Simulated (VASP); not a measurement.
# AlIr (Pm-3m) in VASP: further runs

AlIr is run at these levels: LDA; tasks: elastic constants.

Program: VASP 6.6.1. These are calculated values, not measurements. Logs are shortened: lines on timing, memory, paths and dates and some standing lists are left out, and cuts for length are marked.

**1. The cell of the first run**

The structure is cubic, space group Pm-3m (No. 221). The conventional cell has a = 2.970 Å, b = 2.970 Å, c = 2.970 Å, α = 90.00°, β = 90.00°, γ = 90.00°. Al (site symmetry m-3m) has 8 Ir at 2.57 Å and 6 Al at 2.97 Å within 3.4 Å. Ir (site symmetry m-3m) has 8 Al at 2.57 Å and 6 Ir at 2.97 Å within 3.4 Å.

**2. Elastic constants, LDA**

File INCAR:

```
SYSTEM = AlIr
PREC = Accurate
ENCUT = 600
EDIFF = 1E-8
ISMEAR = -1
SIGMA = 0.1
LREAL = .FALSE.
LASPH = .TRUE.
NELM = 100
ALGO = Normal
ISIF = 3
LWAVE = .FALSE.
LCHARG = .FALSE.
GGA = CA
IBRION = 6
NFREE = 2
POTIM = 0.015
NSW = 1
```

File KPOINTS:

```
regular mesh
0
G
  14 14 14
  0 0 0
```

File POSCAR:

```
AlIr
1.0
    2.9697314271      0.0000000000      0.0000000000
    0.0000000000      2.9697314271      0.0000000000
    0.0000000000      0.0000000000      2.9697314271
Al Ir
1 1
Direct
    0.0000000000      0.0000000000      0.0000000000
    0.5000000000      0.5000000000      0.5000000000
```

Potentials or basis: VASP PAW LDA potentials, release 64 (Al, Ir).

Started as:

```console
$ cat potpaw_LDA.64/Al/POTCAR potpaw_LDA.64/Ir/POTCAR > POTCAR
$ mpirun -np 1 vasp_std > vasp.out
```

OUTCAR:

```text
SYSTEM = AlIr
   PREC = Accurate
   ENCUT = 600
   EDIFF = 1E-8
   ISMEAR = -1
   LREAL = .FALSE.
   LASPH = .TRUE.
   NELM = 100
   ISIF = 3
   GGA = CA
   IBRION = 6
   NFREE = 2
   POTIM = 0.015
   NSW = 1

 ion  position               nearest neighbor table
   1  0.000  0.000  0.000-   2 2.57   2 2.57   2 2.57   2 2.57   2 2.57   2 2.57   2 2.57   2 2.57

   2  0.500  0.500  0.500-   1 2.57   1 2.57   1 2.57   1 2.57   1 2.57   1 2.57   1 2.57   1 2.57

  LATTYP: Found a simple cubic cell.
 ALAT       =     2.9697314271

  Lattice vectors:

 A1 = (   2.9697314271,   0.0000000000,   0.0000000000)
 A2 = (   0.0000000000,   2.9697314271,   0.0000000000)
 A3 = (   0.0000000000,   0.0000000000,   2.9697314271)

Analysis of symmetry for initial positions (statically):
=====================================================================
 Subroutine PRICEL returns:
 Original cell was already a primitive cell.

 Routine SETGRP: Setting up the symmetry group for a
 simple cubic supercell.

 Subroutine GETGRP returns: Found 48 space group operations
 (whereof 48 operations were pure point group operations)
 out of a pool of 48 trial point group operations.

The static configuration has the point symmetry O_h .

Analysis of symmetry for dynamics (positions and initial velocities):
=====================================================================
 Subroutine PRICEL returns:
 Original cell was already a primitive cell.

 Routine SETGRP: Setting up the symmetry group for a
 simple cubic supercell.

 Subroutine GETGRP returns: Found 48 space group operations
 (whereof 48 operations were pure point group operations)
 out of a pool of 48 trial point group operations.

The dynamic configuration has the point symmetry O_h .

 Subroutine INISYM returns: Found 48 space group operations
 (whereof 48 operations are pure point group operations),
 and found     1 'primitive' translations

[... 646 lines left out ...]
      4       7.2304      2.00000
      5       7.6940      2.00000
      6       8.6443      2.00000
      7      11.8820      0.00068
      8      15.5239      0.00000
      9      18.4141      0.00000
     10      20.3570      0.00000

 [... further k-points ...]

------------------------ aborting loop because EDIFF is reached ----------------------------------------

  FORCE on cell =-STRESS in cart. coord.  units (eV):
  Direction    XX          YY          ZZ          XY          YZ          ZX
  --------------------------------------------------------------------------------------
  -------------------------------------------------------------------------------------
  Total        0.2108653      0.2134564      0.2134564      0.0000000      0.0000000      0.0000000
  in kB       12.8992446     13.0577442     13.0577442      0.0000000      0.0000000      0.0000000
  external PRESSURE =      13.0049110 kB  Pullay stress =       0.0000000 kB
[... 17 lines left out ...]
  FREE ENERGIE OF THE ION-ELECTRON SYSTEM (eV)
  ---------------------------------------------------
  free  energy   TOTEN  =       -16.4652540052 eV

  energy  without entropy=      -16.4479949980  energy(sigma->0) =      -16.45662450

 INTERNAL STRAIN TENSORS FROM STRAINED CELLS
 ============================================

 INTERNAL STRAIN TENSOR FOR ION    1 for displacements in x,y,z  (eV/Angst):
          X           Y           Z          XY          YZ          ZX
  --------------------------------------------------------------------------------
  x     0.00000     0.00000     0.00000     0.00000     0.00000     0.00000
  y     0.00000     0.00000     0.00000     0.00000     0.00000     0.00000
  z     0.00000     0.00000     0.00000     0.00000     0.00000     0.00000

 INTERNAL STRAIN TENSORS FROM DISPLACED ATOMS
 ============================================

 INTERNAL STRAIN TENSOR FOR ION    1 for displacements in x,y,z  (eV/Angst):
          X           Y           Z          XY          YZ          ZX
  --------------------------------------------------------------------------------
  x     0.00000     0.00000     0.00000     0.00000     0.00000     0.00000
  y     0.00000     0.00000     0.00000     0.00000     0.00000     0.00000
  z     0.00000     0.00000     0.00000     0.00000     0.00000     0.00000

 INTERNAL STRAIN TENSOR FOR ION    2 for displacements in x,y,z  (eV/Angst):
          X           Y           Z          XY          YZ          ZX
  --------------------------------------------------------------------------------
  x     0.00000     0.00000     0.00000     0.00000     0.00000     0.00000
  y     0.00000     0.00000     0.00000     0.00000     0.00000     0.00000
  z     0.00000     0.00000     0.00000     0.00000     0.00000     0.00000

 Eigenvectors and eigenvalues of the dynamical matrix
 ----------------------------------------------------

   1 f  =    8.948163 THz    56.222964 2PiTHz  298.478575 cm-1    37.006610 meV
             X         Y         Z           dx          dy          dz
      0.000000  0.000000  0.000000     0.936461    0.000000   -0.000000
      1.484866  1.484866  1.484866    -0.350771    0.000000    0.000000
[... 21 lines left out ...]
   6 f/i=    0.000652 THz     0.004095 2PiTHz    0.021740 cm-1     0.002695 meV
             X         Y         Z           dx          dy          dz
      0.000000  0.000000  0.000000     0.062252    0.263838   -0.222608
      1.484866  1.484866  1.484866     0.166195    0.704374   -0.594303

--------------------------------------------------------------------------------------------------------

 ELASTIC MODULI CONTR FROM IONIC RELAXATION (kBar)
 Direction    XX          YY          ZZ          XY          YZ          ZX
 --------------------------------------------------------------------------------
 XX           0.0000      0.0000      0.0000      0.0000      0.0000      0.0000
 YY           0.0000      0.0000      0.0000      0.0000      0.0000      0.0000
 ZZ           0.0000      0.0000      0.0000      0.0000      0.0000      0.0000
 XY           0.0000      0.0000      0.0000      0.0000      0.0000      0.0000
 YZ           0.0000      0.0000      0.0000      0.0000      0.0000      0.0000
 ZX           0.0000      0.0000      0.0000      0.0000      0.0000      0.0000
 --------------------------------------------------------------------------------

 TOTAL ELASTIC MODULI (kBar)
 Direction    XX          YY          ZZ          XY          YZ          ZX
 --------------------------------------------------------------------------------
 XX        3603.9333   2155.6518   2155.6518      0.0000     -0.0000     -0.0000
 YY        2155.6518   3603.9333   2155.6518     -0.0000     -0.0000      0.0000
 ZZ        2155.6518   2155.6518   3603.9333     -0.0000      0.0000      0.0000
 XY           0.0000     -0.0000     -0.0000   1437.4363      0.0000      0.0000
 YZ          -0.0000     -0.0000      0.0000      0.0000   1437.4363      0.0000
 ZX          -0.0000      0.0000      0.0000      0.0000      0.0000   1437.4363
 --------------------------------------------------------------------------------
```

stdout:

```text
POSCAR found type information on POSCAR AlIr
 POSCAR found :  2 types and       2 ions
 scaLAPACK will be used
 LDA part: xc-table for (Slater(with rela. corr.)+CA(PZ))
 , standard interpolation
 POSCAR, INCAR and KPOINTS ok, starting setup
 FFT: planning ... GRIDC
 FFT: planning ... GRID_SOFT
 FFT: planning ... GRID
 WAVECAR not read
 entering main loop
 Found     2 degrees of freedom:
 Adding 6 more for cell shape distortion
 Finite differences POTIM= 0.01500 DOF=   8
 bond charge predicted
 Finite differences progress:
 bond charge predicted
 Finite differences progress:
 bond charge predicted
 Finite differences progress:
 bond charge predicted
 Finite differences progress:
 bond charge predicted
 Finite differences progress:
 bond charge predicted
 Finite differences progress:
 bond charge predicted
 Finite differences progress:
 bond charge predicted
 Finite differences progress:
 bond charge predicted
 Finite differences progress:
 bond charge predicted
 Finite differences progress:
 bond charge predicted
 Finite differences progress:
 bond charge predicted
 Finite differences progress:
 bond charge predicted
 Finite differences progress:
 bond charge predicted
 Finite differences progress:
 bond charge predicted
 Finite differences progress:
 bond charge predicted
 Finite differences progress:
```

Wall time 15 min (1 thread of AMD EPYC 7R43 (Zen 3), shared host); peak memory 0.53 GiB.

What came out:

* Elastic constants C11, C12, C44: 362, 217, 144 GPa
* Voigt bulk modulus: 265 GPa
* Highest phonon frequency at Γ, LO-TO splitting left out: 298 cm⁻¹

Phonon frequencies in cm⁻¹ (negative: imaginary):
```
              q point        frequencies
(0.000, 0.000, 0.000)  0 0 0 298 298 298
```

Elastic tensor in Voigt notation (GPa, in the Cartesian axes of the cell as first typed):
```
362 217 217   0   0   0
217 362 217   0   0   0
217 217 362   0   0   0
  0   0   0 144   0   0
  0   0   0   0 144   0
  0   0   0   0   0 144
```

Clamped-ion elastic tensor (GPa):
```
362 217 217   0   0   0
217 362 217   0   0   0
217 217 362   0   0   0
  0   0   0 144   0   0
  0   0   0   0 144   0
  0   0   0   0   0 144
```

On the elastic constants: the cell is under a pressure of 1.3 GPa, the mean of the first three numbers on the first "in kB" line of OUTCAR. That line isn't among those quoted here. By convention, VASP's IBRION = 6 tables give the curvature of the energy in logarithmic strain, while the moduli and stability follow from the slopes of stress against strain. In a stressed cell the two differ by the pressure in the nine constants of the upper-left block (C11, C12, …, C33). So 1.3 GPa was added to those nine, and the others, such as C44, are unchanged. That makes C11 362 GPa in place of 360, and the Voigt bulk modulus 265 GPa in place of 264. The table in the OUTCAR excerpt is as VASP printed it.

Caveat: the cell is under stress, which shifts elastic constants; spin-orbit coupling is left out, which moves the levels of the heavy elements.

**3. Elastic constants, LDA**

This run uses another cell than the first one, of 12.85 Å³/atom, 0.982 times its volume.

File INCAR:

```
  ALGO = Normal
  EDIFF = 1E-8
  ENCUT = 600
  IBRION = 6
  ISIF = 3
  ISMEAR = -1
  LASPH = True
  LCHARG = False
  LREAL = False
  LWAVE = False
  NELM = 100
  NFREE = 2
  NSW = 1
  POTIM = 0.015
  PREC = Accurate
  SIGMA = 0.1
```

File KPOINTS:

```
k-points
0
Gamma
  14 14 14
```

File POSCAR:

```
AlIr
1.0
    2.9514184138      0.0000000000      0.0000000000
    0.0000000000      2.9514184138      0.0000000000
    0.0000000000      0.0000000000      2.9514184138
Al Ir
1 1
Direct
    0.0000000000      0.0000000000      0.0000000000
    0.5000000000      0.5000000000      0.5000000000
```

Potentials or basis: VASP PAW LDA potentials, release 64 (Al, Ir).

Started as:

```console
$ cat potpaw_LDA.64/Al/POTCAR potpaw_LDA.64/Ir/POTCAR > POTCAR
$ mpirun -np 1 vasp_std > vasp.out
```

It took 5.5 min on 1 thread of Intel Xeon 6975P-C (Granite Rapids), shared host; peak memory 0.56 GiB.

The run converged. Its results:

```
Elastic constants C11, C12, C44                         : 396, 234, 154 GPa
Voigt bulk modulus                                      : 288 GPa
Highest phonon frequency at Γ, LO-TO splitting left out : 312 cm⁻¹
```

Phonon frequencies in cm⁻¹ (negative: imaginary):
```tsv
q point	frequencies
(0.000, 0.000, 0.000)	0 0 0 312 312 312
```

Elastic tensor in Voigt notation (GPa, in the Cartesian axes of the cell as first typed):
```
396 234 234   0   0   0
234 396 234   0   0   0
234 234 396   0   0   0
  0   0   0 154   0   0
  0   0   0   0 154   0
  0   0   0   0   0 154
```

Clamped-ion elastic tensor (GPa):
```
396 234 234   0   0   0
234 396 234   0   0   0
234 234 396   0   0   0
  0   0   0 154   0   0
  0   0   0   0 154   0
  0   0   0   0   0 154
```

On the elastic constants: here the cell is under a pressure of 6.4 GPa, so 6.4 GPa was added to the nine constants of the upper-left block (C11, C12, …, C33). That makes C11 396 GPa in place of 390, and the Voigt bulk modulus 288 GPa in place of 282.

Caveat: the cell is under stress, which shifts elastic constants; spin-orbit coupling is left out, which moves the levels of the heavy elements.
